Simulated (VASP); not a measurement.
Input of a VASP 6.6.1 run:

Contents of INCAR:

```
SYSTEM = Zr
PREC = Accurate
ENCUT = 400
EDIFF = 1E-8
ISMEAR = -1
SIGMA = 0.05
LREAL = .FALSE.
LASPH = .TRUE.
NELM = 120
ALGO = Normal
ISIF = 2
LWAVE = .FALSE.
LCHARG = .FALSE.
GGA = PE
LEFG = .TRUE.
NBANDS = 19
GGA_COMPAT = .FALSE.
```

KPOINTS

```
Automatic mesh
0
G
  10 10 10
  0 0 0
```

The input POSCAR:

```
Zr
1.0
    0.0000000000      3.1799522930      3.1799522930
    3.1799522930      0.0000000000      3.1799522930
    3.1799522930      3.1799522930      0.0000000000
Zr
2
Direct
    0.0000000000      0.0000000000      0.0000000000
    0.2500000000      0.2500000000      0.2500000000
```

Potentials or basis: VASP PAW PBE potentials, release 64 (Zr_sv).

The run is started by

```sh
$ cat potpaw_PBE.64/Zr_sv/POTCAR > POTCAR
$ mpirun -np 1 vasp_std > vasp.out
```

(1) What does it give for the pressure?

(2) Predict the band gap on the k mesh.

## Answers

(1) -1.5 GPa.

(2) zero (band 12 reaches 5.32 eV, above the bottom of band 13 at 5.14 eV).

Caveat: without QUAD_EFG the Cq values of the log hold for a quadrupole moment of 1 mb, not for the nuclei.

Run time: the VASP run behind this (2 atoms in its input) took 2.1 min of wall time on one MPI rank of Intel Xeon 8259CL. The host was shared with other jobs, which can slow a run.
